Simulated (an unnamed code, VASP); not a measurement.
**C: VASP beside the unnamed code**

```
C
1.0
     0.00000    1.74202    1.74202
     1.74202    0.00000    1.74202
     1.74202    1.74202    0.00000
C
2
Direct
  0.50000 0.50000 0.50000
  0.75000 0.75000 0.75000
```

Alike in both runs: task single point; functional LDA; k mesh 13 × 13 × 13; occupations fermi-dirac, width 0.05 eV; no spin polarisation.

```csv
,VASP,unnamed code
version,VASP 6.6.1,unnamed code
potentials or method,"VASP PAW LDA potentials, release 64 (C_h), cutoff 910 eV","plane waves (420 eV) with PAW, scalar-relativistic"
valence electrons in the cell,8,8
```

```csv
,VASP,unnamed code,unnamed code less VASP
gap on the k mesh at the Fermi level (eV),4.28,4.28,+0.003
```

LDA's correlation is that of Perdew and Zunger in VASP and of Perdew and Wang (1992) in the unnamed code.

Noted on VASP's run: the cutoff is short for stress, so the pressure is rough.
